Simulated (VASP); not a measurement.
# ScRu3 (Pm-3m) in VASP: single point with PBE

Aim: the single point of ScRu3 with PBE.

Program: VASP 6.6.1. These are calculated values, not measurements. Logs are shortened: lines on timing, memory, paths and dates and some standing lists are left out, and cuts for length are marked.

## (1) The cell of the first run

Symmetry: Pm-3m, No. 221, cubic system. Conventional cell: a = 4.070 Å, b = 4.070 Å, c = 4.070 Å, α = 90.00°, β = 90.00°, γ = 90.00°. Within 3.8 Å of Sc (site symmetry m-3m) lie 12 Ru at 2.88 Å. Ru (site symmetry 4/mmm) has 4 Sc at 2.88 Å and 8 Ru at 2.88 Å within 3.8 Å.

## (2) Single point, PBE (strained)

INCAR reads:

```
SYSTEM = ScRu3
  PREC = Accurate
  ENCUT = 500
  EDIFF = 1E-6
  ISMEAR = 0
  SIGMA = 0.1
  LREAL = .FALSE.
  LASPH = .TRUE.
  NELM = 120
  ALGO = Normal
  ISIF = 2
  LWAVE = .FALSE.
  LCHARG = .FALSE.
  GGA = PE
  NBANDS = 34
  GGA_COMPAT = .FALSE.
```

KPOINTS reads:

```
regular mesh
0
G
  10 10 10
  0 0 0
```

POSCAR reads:

```
ScRu3
1.0
    4.0699807958      0.0000000000      0.0000000000
    0.0000000000      4.0699807958      0.0000000000
    0.0000000000      0.0000000000      4.0699807958
Sc Ru
1 3
Direct
    0.0000000000      0.0000000000      0.0000000000
    0.0000000000      0.5000000000      0.5000000000
    0.5000000000      0.0000000000      0.5000000000
    0.5000000000      0.5000000000      0.0000000000
```

Potentials or basis: VASP PAW PBE potentials, release 64 (Sc_sv, Ru_pv).

The run is started by

```bash
$ cat potpaw_PBE.64/Sc_sv/POTCAR potpaw_PBE.64/Ru_pv/POTCAR > POTCAR
$ mpirun -np 1 vasp_std > vasp.out
```

OUTCAR:

```text
SYSTEM = ScRu3
   PREC = Accurate
   ENCUT = 500
   EDIFF = 1E-6
   ISMEAR = 0
   LREAL = .FALSE.
   LASPH = .TRUE.
   NELM = 120
   ISIF = 2
   GGA = PE

 ion  position               nearest neighbor table
   1  0.000  0.000  0.000-   2 2.88   3 2.88   4 2.88   2 2.88   3 2.88   2 2.88   4 2.88   2 2.88
                             3 2.88   4 2.88   3 2.88   4 2.88
   2  0.000  0.500  0.500-   1 2.88   3 2.88   4 2.88   1 2.88   4 2.88   1 2.88   3 2.88   1 2.88
                             3 2.88   4 2.88   4 2.88   3 2.88
   3  0.500  0.000  0.500-   1 2.88   2 2.88   4 2.88   1 2.88   4 2.88   2 2.88   4 2.88   4 2.88
                             1 2.88   2 2.88   1 2.88   2 2.88
   4  0.500  0.500  0.000-   1 2.88   2 2.88   3 2.88   2 2.88   3 2.88   1 2.88   3 2.88   3 2.88
                             1 2.88   2 2.88   2 2.88   1 2.88

  LATTYP: Found a simple cubic cell.
 ALAT       =     4.0699807958

  Lattice vectors:

 A1 = (   4.0699807958,   0.0000000000,   0.0000000000)
 A2 = (   0.0000000000,   4.0699807958,   0.0000000000)
 A3 = (   0.0000000000,   0.0000000000,   4.0699807958)

Analysis of symmetry for initial positions (statically):
=====================================================================
 Subroutine PRICEL returns:
 Original cell was already a primitive cell.

 Routine SETGRP: Setting up the symmetry group for a
 simple cubic supercell.

 Subroutine GETGRP returns: Found 48 space group operations
 (whereof 48 operations were pure point group operations)
 out of a pool of 48 trial point group operations.

The static configuration has the point symmetry O_h .

Analysis of symmetry for dynamics (positions and initial velocities):
=====================================================================
 Subroutine PRICEL returns:
 Original cell was already a primitive cell.

 Routine SETGRP: Setting up the symmetry group for a
 simple cubic supercell.

 Subroutine GETGRP returns: Found 48 space group operations
 (whereof 48 operations were pure point group operations)
 out of a pool of 48 trial point group operations.

The dynamic configuration has the point symmetry O_h .

 Subroutine INISYM returns: Found 48 space group operations
 (whereof 48 operations are pure point group operations),
 and found     1 'primitive' translations

----------------------------------------------------------------------------------------

                                     Primitive cell

  volume of cell :      67.4182
[... 88 lines left out ...]
   LNONCOLLINEAR =      F non collinear calculations
   LSORBIT =      F    spin-orbit coupling
   LASPH  =      T    aspherical Exc in radial PAW
   ENCUT  =  500.0 eV  36.75 Ry    6.06 a.u.   7.42  7.42  7.42*2*pi/ulx,y,z
   NELM   =    120;   NELMIN=  2; NELMDL= -5     # of ELM steps
   EDIFF  = 0.1E-05   stopping-criterion for ELM
   LREAL  =      F    real-space projection
   EDIFFG = 0.1E-04   stopping-criterion for IOM
   NSW    =      0    number of steps for IOM
   IBRION =     -1    ionic relax: 0-MD 1-quasi-New 2-CG
   NFREE  =      0    steps in history (QN), initial steepest desc. (CG)
   ISIF   =      2    stress and relaxation
   ISYM   =      2    0-nonsym 1-usesym 2-fastsym
   POTIM  = 0.5000    time-step for ionic-motion
   TEBEG  =    0.0;   TEEND  =   0.0 temperature during run
   PSTRESS=    0.0 pullay stress
   NELECT =      53.0000    total number of electrons
   NUPDOWN=      -1.0000    fix difference up-down
   EMIN   =  10.00;   EMAX   =-10.00  energy-range for DOS
   EFERMI =   0.00;   METHOD = LEGACY
   ISMEAR =     0;   SIGMA  =   0.10  broadening in eV -4-tet -1-fermi 0-gaus
   EFERMI_NEDOS =   21; number of points for ismear=-14 and -15
   IALGO  =     38    algorithm
   IMIX   =      4    mixing-type and parameters
     AMIX     =   0.40;   BMIX     =  1.00
     AMIX_MAG =   1.60;   BMIX_MAG =  1.00
  volume/ion in A,a.u.               =      16.85       113.74
  Fermi-wavevector in a.u.,A,eV,Ry     =   1.510919  2.855222 31.060404  2.282875
  Thomas-Fermi vector in A             =   2.621045
   LORBIT       =      0    0 simple, 1 ext, 2 COOP (PROOUT), +10 PAW based schemes
   GGA     = PE    functional components
   LHFCALC =     F    Hartree Fock is set to
   AEXX    =    0.0000 exact exchange contribution
   IVDW    =     0    specifies the selected vdW correction
   LEPSILON=     F    determine dielectric tensor
   LRPA    =     F    only Hartree local field effects (RPA)
 non-spin polarized calculation
 Gauss-broadening in eV      SIGMA  =   0.10
  energy-cutoff  :      500.00
  volume of cell :       67.42
 maximum number of plane-waves:      1743
 NGX is ok and might be reduce to    30

 number of electron      53.0000027 magnetization

 Free energy of the ion-electron system (eV)
  ---------------------------------------------------
  ext. energy  EPLUGINS =         0.00000000
  ---------------------------------------------------
  free energy    TOTEN  =       -33.63328618 eV

  energy without entropy =      -33.59281156  energy(sigma->0) =      -33.61304887

 E-fermi :   8.2611     XC(G=0): -12.4576

 val. band max:        8.2570633578   @ k =   0.4000   0.2000   0.0000
 cond. band min:       8.2683007438   @ k =   0.4000   0.4000   0.3000
 fundamental gap:      0.0112373860
 Fermi energy:         8.2610570753

 k-point     1 :       0.0000    0.0000    0.0000
  band No.  band energies     occupation
      1     -40.2775      2.00000
      2     -34.0635      2.00000
      3     -34.0635      2.00000
      4     -34.0635      2.00000
      5     -33.7829      2.00000
      6     -33.7829      2.00000
[... 877 lines left out ...]
     33      11.7254      0.00000
     34      12.0834      0.00000

 [... further k-points ...]
[... 5 lines left out ...]
  --------------------------------------------------------------------------------------
  -------------------------------------------------------------------------------------
  Total       -7.1823959     -7.1823959     -7.1823959      0.0000000      0.0000000      0.0000000
  in kB     -170.6879420   -170.6879420   -170.6879420      0.0000000      0.0000000      0.0000000
  external PRESSURE =    -170.6879420 kB  Pullay stress =       0.0000000 kB

 VOLUME and BASIS-vectors are now :
 -----------------------------------------------------------------------------
  energy-cutoff  :      500.00
  volume of cell :       67.42
      direct lattice vectors                 reciprocal lattice vectors
     4.069980796  0.000000000  0.000000000     0.245701405  0.000000000  0.000000000
     0.000000000  4.069980796  0.000000000     0.000000000  0.245701405  0.000000000
     0.000000000  0.000000000  4.069980796     0.000000000  0.000000000  0.245701405

 POSITION                                       TOTAL-FORCE (eV/Angst)
 -----------------------------------------------------------------------------------
      0.00000      0.00000      0.00000         0.000000      0.000000      0.000000
      0.00000      2.03499      2.03499         0.000000      0.000000      0.000000
      2.03499      0.00000      2.03499         0.000000      0.000000      0.000000
      2.03499      2.03499      0.00000         0.000000      0.000000      0.000000
 -----------------------------------------------------------------------------------
    total drift:                                0.000000      0.000000     -0.000000

  FREE ENERGIE OF THE ION-ELECTRON SYSTEM (eV)
  ---------------------------------------------------
  free  energy   TOTEN  =       -33.6332861778 eV

  energy  without entropy=      -33.5928115591  energy(sigma->0) =      -33.61304887
```

Run time: 1.9 min. Hardware: 1 thread of Intel Xeon 8481C, shared host; peak memory 0.24 GiB.

What came out:

```yaml
Free_energy: -33.6333 eV
Pressure: -17.1 GPa
Band_gap_on_the_k_mesh: zero (an odd number of electrons rules out a gap without spin polarisation)
```

Caveat: the cell differs from its parent crystal (strained); the cell stands under tension.
